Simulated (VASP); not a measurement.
Here is a VASP 6.6.1 calculation.

The input INCAR:

```
SYSTEM = TiO2
PREC = Accurate
ENCUT = 520
EDIFF = 1E-8
ISMEAR = -1
SIGMA = 0.025
LREAL = .FALSE.
LASPH = .TRUE.
NELM = 60
ALGO = Normal
ISIF = 2
LWAVE = .FALSE.
LCHARG = .FALSE.
GGA = PE
LEFG = .TRUE.
NBANDS = 60
```

File KPOINTS:

```
regular mesh
0
G
  5 4 4
  0 0 0
```

The input POSCAR:

```
TiO2
1.0
    4.5453495500      0.0000000000      0.0000000000
    0.0000000000      5.5196194400      0.0000000000
    0.0000000000      0.0000000000      4.9091968600
Ti O
4 8
Direct
    0.5000000000      0.6729909300      0.7500000000
    0.0000000000      0.8270090700      0.2500000000
    0.5000000000      0.3270090700      0.2500000000
    0.0000000000      0.1729909300      0.7500000000
    0.7285493800      0.6182753600      0.0813509200
    0.2285493800      0.8817246400      0.9186490800
    0.7714506200      0.8817246400      0.5813509200
    0.2714506200      0.6182753600      0.4186490800
    0.7285493800      0.3817246400      0.5813509200
    0.2285493800      0.1182753600      0.4186490800
    0.7714506200      0.1182753600      0.0813509200
    0.2714506200      0.3817246400      0.9186490800
```

Potentials or basis: VASP PAW PBE potentials, release 64 (Ti_sv, O).

The run is started by

```console
$ cat potpaw_PBE.64/Ti_sv/POTCAR potpaw_PBE.64/O/POTCAR > POTCAR
$ mpirun -np 1 vasp_std > vasp.out
```

**Question.** Predict the band gap on the k mesh.

**Answer.** 2.60 eV (least direct gap 2.65 eV).

**Question.** Predict the largest force.

**Answer.** 0.086 eV/Å.

**Question.** Estimate the pressure.

**Answer.** 4.8 GPa.

Electric field gradients, principal values (V/Å²):
```
atom   least   middle  greatest (by size)
1 Ti  -9.362  -16.405              25.767
2 Ti  -9.362  -16.405              25.767
3 Ti  -9.362  -16.405              25.767
4 Ti  -9.362  -16.405              25.767
 5 O   5.189   20.761             -25.951
 6 O   5.189   20.761             -25.951
 7 O   5.189   20.761             -25.951
 8 O   5.189   20.761             -25.951
 9 O   5.189   20.761             -25.951
10 O   5.189   20.761             -25.951
11 O   5.189   20.761             -25.951
12 O   5.189   20.761             -25.951
```

Caveat: the cell stands under pressure; without QUAD_EFG the Cq values of the log hold for a quadrupole moment of 1 mb, not for the nuclei. A k mesh can miss the band edges.

Time and hardware: the VASP run behind this (12 atoms in its input) took 3.6 min of wall time on one MPI rank of AMD EPYC 7R13 (Zen 3). The host was shared, so the time is rough.
